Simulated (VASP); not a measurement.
# BP (F-43m) in VASP: single point with LDA

Aim: the single point of BP with LDA.

Everything below comes from runs of VASP 6.6.1. Logs are shortened: lines on timing, memory, paths and dates and some standing lists are left out, and cuts for length are marked.

### Step 1. The cell of the first run

It takes space group F-43m (No. 216, cubic). The conventional cell has a = 4.491 Å, b = 4.491 Å, c = 4.491 Å, α = 90.00°, β = 90.00°, γ = 90.00°. Within 2.6 Å of B (site symmetry -43m) lie 4 P at 1.94 Å. Within 2.6 Å of P (site symmetry -43m) lie 4 B at 1.94 Å.

### Step 2. Single point, LDA

Input file INCAR:

```
SYSTEM = BP
PREC     = Accurate       ! precision mode
ENCUT    = 500            ! plane-wave cutoff, eV
EDIFF    = 1E-6           ! SCF threshold, eV
ISMEAR   = 0              ! smearing method
SIGMA    = 0.1            ! smearing width, eV
LREAL    = .False.        ! projectors in reciprocal space
LASPH    = .True.         ! aspherical terms in the spheres
NELM     = 120            ! most SCF steps
ALGO     = Normal         ! electronic algorithm
ISIF     = 2              ! what is computed and relaxed
LWAVE    = .False.        ! write WAVECAR
LCHARG   = .False.        ! write CHGCAR
GGA      = CA             ! functional
NBANDS   = 16             ! bands
GGA_COMPAT= .False.
```

Input file KPOINTS:

```
Automatic mesh
0
Gamma
  6 4 6
  0 0 0
```

Input file POSCAR:

```
BP
1.0
    3.1754454771      0.0000000000      0.0000000000
    0.0000000000      4.4907579914      0.0000000000
    0.0000000000      0.0000000000      3.1754454771
B P
2 2
Direct
    0.0000000000      0.0000000000      0.0000000000
    0.5000000000      0.5000000000      0.5000121000
    0.5000000000      0.2500000000      0.0000000000
    0.0000000000      0.7500000000      0.5000121000
```

Potentials or basis: VASP PAW LDA potentials, release 64 (B, P).

On the command line:

```console
$ cat potpaw_LDA.64/B/POTCAR potpaw_LDA.64/P/POTCAR > POTCAR
$ mpirun -np 1 vasp_std > vasp.out
```

OUTCAR:

```text
SYSTEM = BP
   PREC = Accurate
   ENCUT = 500
   EDIFF = 1E-6
   ISMEAR = 0
   LREAL = .False.
   LASPH = .True.
   NELM = 120
   ISIF = 2
   GGA = CA

 ion  position               nearest neighbor table
   1  0.000  0.000  0.000-   4 1.94   3 1.94   3 1.94   4 1.94
   2  0.500  0.500  0.500-   3 1.94   4 1.94   4 1.94   3 1.94
   3  0.500  0.250  0.000-   2 1.94   1 1.94   1 1.94   2 1.94
   4  0.000  0.750  0.500-   1 1.94   2 1.94   2 1.94   1 1.94

  LATTYP: Found a simple tetragonal cell.
 ALAT       =     3.1754454771
 C/A-ratio  =     1.4142135407

  Lattice vectors:

 A1 = (  -3.1754454771,   0.0000000000,   0.0000000000)
 A2 = (   0.0000000000,   0.0000000000,   3.1754454771)
 A3 = (   0.0000000000,   4.4907579914,   0.0000000000)

Analysis of symmetry for initial positions (statically):
=====================================================================
 Subroutine PRICEL returns:
 Original cell was already a primitive cell.

 Routine SETGRP: Setting up the symmetry group for a
 simple tetragonal supercell.

 Subroutine GETGRP returns: Found  4 space group operations
 (whereof  2 operations were pure point group operations)
 out of a pool of 16 trial point group operations.

The static configuration has the point symmetry C_1h.
 The point group associated with its full space group is C_2v.

Analysis of symmetry for dynamics (positions and initial velocities):
=====================================================================
 Subroutine PRICEL returns:
 Original cell was already a primitive cell.

 Routine SETGRP: Setting up the symmetry group for a
 simple tetragonal supercell.

 Subroutine GETGRP returns: Found  4 space group operations
 (whereof  2 operations were pure point group operations)
 out of a pool of 16 trial point group operations.

The dynamic configuration has the point symmetry C_1h.
 The point group associated with its full space group is C_2v.

 Subroutine INISYM returns: Found  4 space group operations
 (whereof  2 operations are pure point group operations),
 and found     1 'primitive' translations

----------------------------------------------------------------------------------------

                                     Primitive cell

  volume of cell :      45.2824

  direct lattice vectors                    reciprocal lattice vectors
     3.175445477  0.000000000  0.000000000     0.314916445  0.000000000  0.000000000
[... 92 lines left out ...]
   EDIFFG = 0.1E-04   stopping-criterion for IOM
   NSW    =      0    number of steps for IOM
   IBRION =     -1    ionic relax: 0-MD 1-quasi-New 2-CG
   NFREE  =      0    steps in history (QN), initial steepest desc. (CG)
   ISIF   =      2    stress and relaxation
   ISYM   =      2    0-nonsym 1-usesym 2-fastsym
   POTIM  = 0.5000    time-step for ionic-motion
   TEBEG  =    0.0;   TEEND  =   0.0 temperature during run
   PSTRESS=    0.0 pullay stress
   NELECT =      16.0000    total number of electrons
   NUPDOWN=      -1.0000    fix difference up-down
   EMIN   =  10.00;   EMAX   =-10.00  energy-range for DOS
   EFERMI =   0.00;   METHOD = LEGACY
   ISMEAR =     0;   SIGMA  =   0.10  broadening in eV -4-tet -1-fermi 0-gaus
   EFERMI_NEDOS =   21; number of points for ismear=-14 and -15
   IALGO  =     38    algorithm
   IMIX   =      4    mixing-type and parameters
     AMIX     =   0.40;   BMIX     =  1.00
     AMIX_MAG =   1.60;   BMIX_MAG =  1.00
  volume/ion in A,a.u.               =      11.32        76.40
  Fermi-wavevector in a.u.,A,eV,Ry     =   1.157369  2.187110 18.225044  1.339503
  Thomas-Fermi vector in A             =   2.293981
   LORBIT       =      0    0 simple, 1 ext, 2 COOP (PROOUT), +10 PAW based schemes
   GGA     = CA    functional components
   LHFCALC =     F    Hartree Fock is set to
   AEXX    =    0.0000 exact exchange contribution
   IVDW    =     0    specifies the selected vdW correction
   LEPSILON=     F    determine dielectric tensor
   LRPA    =     F    only Hartree local field effects (RPA)
 non-spin polarized calculation
 Gauss-broadening in eV      SIGMA  =   0.10
  energy-cutoff  :      500.00
  volume of cell :       45.28
 maximum number of plane-waves:      1176
 NGX is ok and might be reduce to    24

 number of electron      15.9999999 magnetization

 Free energy of the ion-electron system (eV)
  ---------------------------------------------------
  ext. energy  EPLUGINS =         0.00000000
  ---------------------------------------------------
  free energy    TOTEN  =       -28.78542602 eV

  energy without entropy =      -28.78542602  energy(sigma->0) =      -28.78542602

 E-fermi :   8.2531     XC(G=0): -11.2174

 val. band max:        7.7872444711   @ k =   0.0000   0.0000   0.0000
 cond. band min:       8.9701700645   @ k =   0.0000   0.2500   0.0000
 fundamental gap:      1.1829255934
 Fermi energy:         8.2530686215

 k-point     1 :       0.0000    0.0000    0.0000
  band No.  band energies     occupation
      1      -7.8836      2.00000
      2      -2.8881      2.00000
      3      -0.8597      2.00000
      4       3.5683      2.00000
      5       3.5683      2.00000
      6       7.7866      2.00000
[... 433 lines left out ...]
      3      -0.0668      2.00000
      4       1.5385      2.00000
      5       3.2289      2.00000
      6       3.3897      2.00000
[... 8 lines left out ...]
     15      15.5259      0.00000
     16      16.7327      0.00000

 [... further k-points ...]

------------------------ aborting loop because EDIFF is reached ----------------------------------------

  FORCE on cell =-STRESS in cart. coord.  units (eV):
  Direction    XX          YY          ZZ          XY          YZ          ZX
  --------------------------------------------------------------------------------------
  -------------------------------------------------------------------------------------
  Total        0.0048763     -0.0852737      0.0048828      0.0000000      0.0000000      0.0000000
  in kB        0.1725332     -3.0171492      0.1727619      0.0000000      0.0000000      0.0000000
  external PRESSURE =      -0.8906181 kB  Pullay stress =       0.0000000 kB

 VOLUME and BASIS-vectors are now :
 -----------------------------------------------------------------------------
  energy-cutoff  :      500.00
  volume of cell :       45.28
      direct lattice vectors                 reciprocal lattice vectors
     3.175445477  0.000000000  0.000000000     0.314916445  0.000000000  0.000000000
     0.000000000  4.490757991  0.000000000     0.000000000  0.222679557  0.000000000
     0.000000000  0.000000000  3.175445477     0.000000000  0.000000000  0.314916445

 POSITION                                       TOTAL-FORCE (eV/Angst)
 -----------------------------------------------------------------------------------
      0.00000      0.00000      0.00000         0.000000      0.000000      0.000563
      1.58772      2.24538      1.58776         0.000000      0.000000     -0.000563
      1.58772      1.12269      0.00000         0.000000     -0.000000      0.000610
      0.00000      3.36807      1.58776         0.000000     -0.000000     -0.000610
 -----------------------------------------------------------------------------------
    total drift:                               -0.000000      0.000001      0.000000

  FREE ENERGIE OF THE ION-ELECTRON SYSTEM (eV)
  ---------------------------------------------------
  free  energy   TOTEN  =       -28.7854260154 eV

  energy  without entropy=      -28.7854260154  energy(sigma->0) =      -28.78542602
```

Wall time 16 s (1 thread of Intel Xeon 8481C, shared host); peak memory 0.15 GiB.

Results:

```
Free energy            : -28.7854 eV
Pressure               : -0.1 GPa
Band gap on the k mesh : 1.18 eV
```

Levels at points of the mesh, in eV from the valence-band top:
```tsv
k point	band 4	band 5	band 6	band 7	band 8	band 9	band 10	band 11	band 12	band 13
(0.00, 0.00, 0.00)	-4.22	-4.22	0.00	0.00	0.00	1.24	1.53	3.43	3.43	3.43
(0.50, 0.00, 0.00)	-6.52	-5.39	-5.39	-1.97	-1.97	3.84	3.84	6.44	6.44	7.61
(0.00, 0.00, 0.50)	-6.52	-5.39	-5.39	-1.97	-1.97	3.84	3.84	6.44	6.44	7.61
(0.00, 0.50, 0.00)	-3.65	-2.81	-2.81	-2.81	-2.81	1.75	1.75	4.89	4.89	7.84
(0.50, 0.50, 0.00)	-9.24	-1.79	-1.79	-1.79	-1.79	3.97	3.97	4.70	4.70	4.70
(0.00, 0.50, 0.50)	-9.24	-1.79	-1.79	-1.79	-1.79	3.97	3.97	4.70	4.70	4.70
(0.50, 0.00, 0.50)	-8.65	-4.22	-4.22	-4.22	-4.22	1.24	1.24	1.53	1.53	12.29
(0.50, 0.50, 0.50)	-8.06	-5.87	-5.87	-5.68	-5.68	5.24	5.24	6.74	6.74	7.37
```
